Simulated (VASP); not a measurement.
# BaTiO3 (P4mm) in VASP: notebook

The runs below take BaTiO3 through single point, with PBE.

Program: VASP 6.6.1. These are calculated values, not measurements. Logs are shortened: lines on timing, memory, paths and dates and some standing lists are left out, and cuts for length are marked.

**1. The cell of the first run**

It takes space group P4mm (No. 99, tetragonal). Conventional cell: a = 4.006 Å, b = 4.006 Å, c = 4.006 Å, α = 90.00°, β = 90.00°, γ = 90.00°. Ba (site symmetry 4mm) has 12 O at 2.83 Å and 8 Ti at 3.46 to 3.48 Å within 3.7 Å. Within 2.6 Å of Ti (site symmetry 4mm) lie 6 O at 1.98 to 2.02 Å. O (site symmetry 2mm) has 2 Ti at 2.00 Å within 2.7 Å. Within 2.6 Å of O (site symmetry 4mm) lie 2 Ti at 1.98 to 2.02 Å.

**2. Single point, PBE**

INCAR reads:

```
SYSTEM = BaTiO3
  ALGO = Normal
  EDIFF = 1E-6
  ENCUT = 600
  GGA = PE
  GGA_COMPAT = .False.
  ISIF = 2
  ISMEAR = 0
  LASPH = .True.
  LCHARG = .False.
  LREAL = .False.
  LWAVE = .False.
  NBANDS = 28
  NELM = 120
  PREC = Accurate
  SIGMA = 0.01
```

KPOINTS reads:

```
k-points
0
Gamma
  4 4 4
  0 0 0
```

POSCAR reads:

```
BaTiO3
1.0
    4.0060000000      0.0000000000      0.0000000000
    0.0000000000      4.0060000000      0.0000000000
    0.0000000000      0.0000000000      4.0060000000
Ba Ti O
1 1 3
Direct
    0.5000000000      0.5000000000      0.5000000000
    0.0000000000     -0.0049925112      0.0000000000
    0.5000000000      0.0000000000      0.0000000000
    0.0000000000      0.5000000000      0.0000000000
    0.0000000000      0.0000000000      0.5000000000
```

Potentials or basis: VASP PAW PBE potentials, release 64 (Ba_sv, Ti_sv, O).

Started as:

```sh
$ cat potpaw_PBE.64/Ba_sv/POTCAR potpaw_PBE.64/Ti_sv/POTCAR potpaw_PBE.64/O/POTCAR > POTCAR
$ mpirun -np 1 vasp_std > vasp.out
```

OUTCAR:

```text
SYSTEM = BaTiO3
   EDIFF = 1E-6
   ENCUT = 600
   GGA = PE
   ISIF = 2
   ISMEAR = 0
   LASPH = .True.
   LREAL = .False.
   NELM = 120
   PREC = Accurate

 ion  position               nearest neighbor table
   1  0.500  0.500  0.500-   3 2.83   4 2.83   5 2.83   3 2.83   4 2.83   3 2.83   5 2.83   3 2.83
                             4 2.83   5 2.83   4 2.83   5 2.83   2 3.46   2 3.46   2 3.46   2 3.46
   2  0.000  0.995  0.000-   4 1.98   3 2.00   5 2.00   5 2.00   3 2.00   4 2.02   1 3.46   1 3.46
                             1 3.46   1 3.46   1 3.48   1 3.48   1 3.48   1 3.48
   3  0.500  0.000  0.000-   2 2.00   2 2.00   1 2.83   1 2.83   1 2.83   1 2.83
   4  0.000  0.500  0.000-   2 1.98   2 2.02   1 2.83   1 2.83   1 2.83   1 2.83
   5  0.000  0.000  0.500-   2 2.00   2 2.00   1 2.83   1 2.83   1 2.83   1 2.83

  LATTYP: Found a simple cubic cell.
 ALAT       =     4.0060000000

  Lattice vectors:

 A1 = (   4.0060000000,   0.0000000000,   0.0000000000)
 A2 = (   0.0000000000,   4.0060000000,   0.0000000000)
 A3 = (   0.0000000000,   0.0000000000,   4.0060000000)

Analysis of symmetry for initial positions (statically):
=====================================================================
 Subroutine PRICEL returns:
 Original cell was already a primitive cell.

 Routine SETGRP: Setting up the symmetry group for a
 simple cubic supercell.

 Subroutine GETGRP returns: Found  8 space group operations
 (whereof  8 operations were pure point group operations)
 out of a pool of 48 trial point group operations.

The static configuration has the point symmetry C_4v.

Analysis of symmetry for dynamics (positions and initial velocities):
=====================================================================
 Subroutine PRICEL returns:
 Original cell was already a primitive cell.

 Routine SETGRP: Setting up the symmetry group for a
 simple cubic supercell.

 Subroutine GETGRP returns: Found  8 space group operations
 (whereof  8 operations were pure point group operations)
 out of a pool of 48 trial point group operations.

The dynamic configuration has the point symmetry C_4v.

 Subroutine INISYM returns: Found  8 space group operations
 (whereof  8 operations are pure point group operations),
 and found     1 'primitive' translations

----------------------------------------------------------------------------------------

                                     Primitive cell

  volume of cell :      64.2884

  direct lattice vectors                    reciprocal lattice vectors
     4.006000000  0.000000000  0.000000000     0.249625562  0.000000000  0.000000000
     0.000000000  4.006000000  0.000000000     0.000000000  0.249625562  0.000000000
     0.000000000  0.000000000  4.006000000     0.000000000  0.000000000  0.249625562

  length of vectors
     4.006000000  4.006000000  4.006000000     0.249625562  0.249625562  0.249625562

  position of ions in fractional coordinates (direct lattice)
     0.500000000  0.500000000  0.500000000
     0.000000000  0.995007489  0.000000000
     0.500000000  0.000000000  0.000000000
     0.000000000  0.500000000  0.000000000
     0.000000000  0.000000000  0.500000000

  ion indices of the primitive-cell ions
   primitive index   ion index
                 1           1
                 2           2
                 3           3
                 4           4
                 5           5

----------------------------------------------------------------------------------------

 KPOINTS: k-points

Automatic generation of k-mesh.
 Grid dimensions read from file:
 generate k-points for:    4    4    4

 Generating k-lattice:

  Cartesian coordinates                     Fractional coordinates (reciprocal lattice)
     0.062406390  0.000000000  0.000000000     0.250000000  0.000000000  0.000000000
     0.000000000  0.062406390  0.000000000     0.000000000  0.250000000  0.000000000
     0.000000000  0.000000000  0.062406390     0.000000000  0.000000000  0.250000000

  Length of vectors
     0.062406390  0.062406390  0.062406390

  Shift w.r.t. Gamma in fractional coordinates (k-lattice)
     0.000000000  0.000000000  0.000000000

 Subroutine IBZKPT returns following result:
 ===========================================

 Found     18 irreducible k-points:

 Following reciprocal coordinates:
            Coordinates               Weight
  0.000000  0.000000  0.000000      1.000000
  0.250000  0.000000  0.000000      4.000000
  0.000000  0.250000  0.000000      2.000000
  0.500000  0.000000  0.000000      2.000000
  0.000000  0.500000  0.000000      1.000000
  0.250000  0.250000  0.000000      8.000000
[... 10 lines left out ...]
  0.500000  0.250000  0.500000      2.000000
  0.500000  0.500000  0.500000      1.000000
   k-points           NKPTS =     18   k-points in BZ     NKDIM =     18   number of bands    NBANDS=     28
   number of dos      NEDOS =    301   number of ions     NIONS =      5
   total plane-waves  NPLWV =  32768
   dimension x,y,z NGX =    32 NGY =   32 NGZ =   32
   dimension x,y,z NGXF=    64 NGYF=   64 NGZF=   64
   ions per type =               1   1   3
   NGX,Y,Z   is equivalent  to a cutoff of  13.28, 13.28, 13.28 a.u.
   NGXF,Y,Z  is equivalent  to a cutoff of  26.56, 26.56, 26.56 a.u.
 SYSTEM =  BaTiO3
   PREC   = accura    normal or accurate (medium, high low for compatibility)
   ISTART =      0    job   : 0-new  1-cont  2-samecut
   ICHARG =      2    charge: 1-file 2-atom 10-const
   ISPIN  =      1    spin polarized calculation?
   LNONCOLLINEAR =      F non collinear calculations
   LSORBIT =      F    spin-orbit coupling
   LASPH  =      T    aspherical Exc in radial PAW
   ENCUT  =  600.0 eV  44.10 Ry    6.64 a.u.   8.00  8.00  8.00*2*pi/ulx,y,z
   NELM   =    120;   NELMIN=  2; NELMDL= -5     # of ELM steps
   EDIFF  = 0.1E-05   stopping-criterion for ELM
   LREAL  =      F    real-space projection
   EDIFFG = 0.1E-04   stopping-criterion for IOM
   NSW    =      0    number of steps for IOM
   IBRION =     -1    ionic relax: 0-MD 1-quasi-New 2-CG
   NFREE  =      0    steps in history (QN), initial steepest desc. (CG)
   ISIF   =      2    stress and relaxation
   ISYM   =      2    0-nonsym 1-usesym 2-fastsym
   POTIM  = 0.5000    time-step for ionic-motion
   TEBEG  =    0.0;   TEEND  =   0.0 temperature during run
   PSTRESS=    0.0 pullay stress
   NELECT =      40.0000    total number of electrons
   NUPDOWN=      -1.0000    fix difference up-down
   EMIN   =  10.00;   EMAX   =-10.00  energy-range for DOS
   EFERMI =   0.00;   METHOD = LEGACY
   ISMEAR =     0;   SIGMA  =   0.01  broadening in eV -4-tet -1-fermi 0-gaus
   EFERMI_NEDOS =   21; number of points for ismear=-14 and -15
   IALGO  =     38    algorithm
   IMIX   =      4    mixing-type and parameters
     AMIX     =   0.40;   BMIX     =  1.00
     AMIX_MAG =   1.60;   BMIX_MAG =  1.00
  volume/ion in A,a.u.               =      12.86        86.77
  Fermi-wavevector in a.u.,A,eV,Ry     =   1.397603  2.641087 26.576187  1.953295
  Thomas-Fermi vector in A             =   2.520843
   LORBIT       =      0    0 simple, 1 ext, 2 COOP (PROOUT), +10 PAW based schemes
   GGA     = PE    functional components
   LHFCALC =     F    Hartree Fock is set to
   AEXX    =    0.0000 exact exchange contribution
   IVDW    =     0    specifies the selected vdW correction
   LEPSILON=     F    determine dielectric tensor
   LRPA    =     F    only Hartree local field effects (RPA)
 non-spin polarized calculation
 Gauss-broadening in eV      SIGMA  =   0.01
  energy-cutoff  :      600.00
  volume of cell :       64.29
 maximum number of plane-waves:      2176
   NGX = 17   NGY = 17   NGZ = 17

 number of electron      40.0000001 magnetization

 Free energy of the ion-electron system (eV)
  ---------------------------------------------------
  ext. energy  EPLUGINS =         0.00000000
  ---------------------------------------------------
  free energy    TOTEN  =       -39.96055420 eV

  energy without entropy =      -39.96055420  energy(sigma->0) =      -39.96055420

 E-fermi :   3.9443     XC(G=0): -11.2460

 val. band max:        3.8180339734   @ k =   0.5000   0.5000   0.5000
 cond. band min:       5.5406154147   @ k =   0.0000   0.0000   0.0000
 fundamental gap:      1.7225814414
 Fermi energy:         3.9443173508

 k-point     1 :       0.0000    0.0000    0.0000
  band No.  band energies     occupation
      1     -52.8542      2.00000
      2     -29.0637      2.00000
      3     -29.0629      2.00000
      4     -29.0629      2.00000
      5     -21.0049      2.00000
      6     -13.0714      2.00000
[... 20 lines left out ...]
     27       8.8624      0.00000
     28      11.1704      0.00000

 k-point     2 :       0.2500    0.0000    0.0000
  band No.  band energies     occupation
      1     -52.8537      2.00000
      2     -29.0887      2.00000
      3     -29.0627      2.00000
      4     -29.0619      2.00000
      5     -20.9468      2.00000
      6     -13.1418      2.00000
[... 20 lines left out ...]
     27       9.9794      0.00000
     28      12.1719      0.00000

 k-point     3 :       0.0000    0.2500    0.0000
  band No.  band energies     occupation
      1     -52.8537      2.00000
      2     -29.0895      2.00000
      3     -29.0619      2.00000
      4     -29.0619      2.00000
      5     -20.9468      2.00000
      6     -13.1404      2.00000
[... 20 lines left out ...]
     27       9.9796      0.00000
     28      12.1711      0.00000

 k-point     4 :       0.5000    0.0000    0.0000
  band No.  band energies     occupation
      1     -52.8532      2.00000
      2     -29.1142      2.00000
      3     -29.0617      2.00000
      4     -29.0609      2.00000
      5     -20.8870      2.00000
      6     -13.2946      2.00000
[... 392 lines left out ...]
     27      11.8573      0.00000
     28      11.8630      0.00000

 k-point    17 :       0.5000    0.2500    0.5000
  band No.  band energies     occupation
      1     -52.8517      2.00000
      2     -29.1097      2.00000
      3     -29.1097      2.00000
      4     -29.0847      2.00000
      5     -20.7785      2.00000
      6     -12.4505      2.00000
[... 20 lines left out ...]
     27      11.8571      0.00000
     28      11.8571      0.00000

 k-point    18 :       0.5000    0.5000    0.5000
  band No.  band energies     occupation
      1     -52.8513      2.00000
      2     -29.1093      2.00000
      3     -29.1085      2.00000
      4     -29.1085      2.00000
      5     -20.7454      2.00000
      6     -12.1652      2.00000
[... 20 lines left out ...]
     27      11.4414      0.00000
     28      11.4505      0.00000

------------------------ aborting loop because EDIFF is reached ----------------------------------------

  FORCE on cell =-STRESS in cart. coord.  units (eV):
  Direction    XX          YY          ZZ          XY          YZ          ZX
  --------------------------------------------------------------------------------------
  -------------------------------------------------------------------------------------
  Total        1.3284886      1.3469298      1.3284886      0.0000000      0.0000000      0.0000000
  in kB       33.1082006     33.5677872     33.1082006      0.0000000      0.0000000      0.0000000
  external PRESSURE =      33.2613961 kB  Pullay stress =       0.0000000 kB

 VOLUME and BASIS-vectors are now :
 -----------------------------------------------------------------------------
  energy-cutoff  :      600.00
  volume of cell :       64.29
      direct lattice vectors                 reciprocal lattice vectors
     4.006000000  0.000000000  0.000000000     0.249625562  0.000000000  0.000000000
     0.000000000  4.006000000  0.000000000     0.000000000  0.249625562  0.000000000
     0.000000000  0.000000000  4.006000000     0.000000000  0.000000000  0.249625562

 POSITION                                       TOTAL-FORCE (eV/Angst)
 -----------------------------------------------------------------------------------
      2.00300      2.00300      2.00300        -0.000000     -0.069340      0.000000
      0.00000      3.98600      0.00000         0.000000     -0.042230     -0.000000
      2.00300      0.00000      0.00000        -0.000000     -0.003134      0.000000
      0.00000      2.00300      0.00000        -0.000000      0.117839      0.000000
      0.00000      0.00000      2.00300        -0.000000     -0.003134      0.000000
 -----------------------------------------------------------------------------------
    total drift:                                0.000000     -0.000261     -0.000001

  FREE ENERGIE OF THE ION-ELECTRON SYSTEM (eV)
  ---------------------------------------------------
  free  energy   TOTEN  =       -39.9605542026 eV

  energy  without entropy=      -39.9605542026  energy(sigma->0) =      -39.96055420
```

It took 36 s on 1 thread of Intel Xeon (Emerald Rapids), shared host; peak memory 0.2 GiB.

Results:

| Property | Result |
| --- | --- |
| Free energy | -39.9606 eV |
| Pressure | 3.3 GPa |
| Largest force | 0.118 eV/Å |
| Band gap on the k mesh | 1.72 eV (least direct gap 1.88 eV) |

Forces in eV/Å, atoms in the order of the input:
```
Ba   0.000 -0.069  0.000
Ti   0.000 -0.042  0.000
O    0.000 -0.003  0.000
O    0.000  0.118  0.000
O    0.000 -0.003  0.000
```

Caveat: the cell stands under pressure; spin-orbit coupling is left out, which moves the levels of the heavy elements. A k mesh can miss the band edges.

**3. Single point, PBE**

INCAR reads:

```
ALGO = Normal
EDIFF = 1E-6
ENCUT = 600
GGA = PE
GGA_COMPAT = F
ISIF = 2
ISMEAR = 0
LASPH = T
LCHARG = F
LREAL = F
LWAVE = F
NBANDS = 28
NELM = 120
PREC = Accurate
SIGMA = 0.01
```

KPOINTS reads:

```
k-points
0
Gamma
  4 4 4
```

POSCAR, as its differences from that of step 2:

```diff
@@ -9,3 +9,3 @@
     0.5000000000      0.5000000000      0.5000000000
-    0.0000000000     -0.0049925112      0.0000000000
+    0.0000000000      0.0024962556      0.0000000000
     0.5000000000      0.0000000000      0.0000000000
```

Potentials or basis: VASP PAW PBE potentials, release 64 (Ba_sv, Ti_sv, O).

Started as:

```sh
$ cat potpaw_PBE.64/Ba_sv/POTCAR potpaw_PBE.64/Ti_sv/POTCAR potpaw_PBE.64/O/POTCAR > POTCAR
$ mpirun -np 1 vasp_std > vasp.out
```

Run time: 36 s. Hardware: 1 thread of Intel Xeon (Emerald Rapids), shared host; peak memory 0.2 GiB.

It converged, with:

| Quantity | Value |
| --- | --- |
| Free energy | -39.9602 eV |
| Pressure | 3.3 GPa |
| Largest force | 0.060 eV/Å |
| Band gap on the k mesh | 1.72 eV (least direct gap 1.87 eV) |

Forces in eV/Å, atoms in the order of the input:
```
Ba   0.000  0.035  0.000
Ti   0.000  0.022  0.000
O    0.000  0.001  0.000
O    0.000 -0.060  0.000
O    0.000  0.001  0.000
```

Levels at points of the mesh, in eV from the valence-band top:
```csv
k point,band 17,band 18,band 19,band 20,band 21,band 22,band 23,band 24
"(0.00, 0.00, 0.00)",-1.09,-0.15,-0.15,-0.15,1.72,1.72,1.72,3.86
"(0.50, 0.00, 0.00)",-1.83,-1.83,-0.72,-0.72,1.88,3.45,3.45,3.87
"(0.00, 0.50, 0.00)",-1.83,-1.83,-0.72,-0.72,1.88,3.45,3.45,3.87
"(0.50, 0.50, 0.00)",-1.72,-0.87,-0.87,-0.09,3.46,3.46,3.87,4.71
"(0.50, 0.00, 0.50)",-1.72,-0.87,-0.87,-0.09,3.46,3.46,3.87,4.71
"(0.50, 0.50, 0.50)",-2.41,0.00,0.00,0.00,4.12,4.12,4.12,6.71
```

Caveat: the cell stands under pressure; spin-orbit coupling is left out, which moves the levels of the heavy elements. A k mesh can miss the band edges.
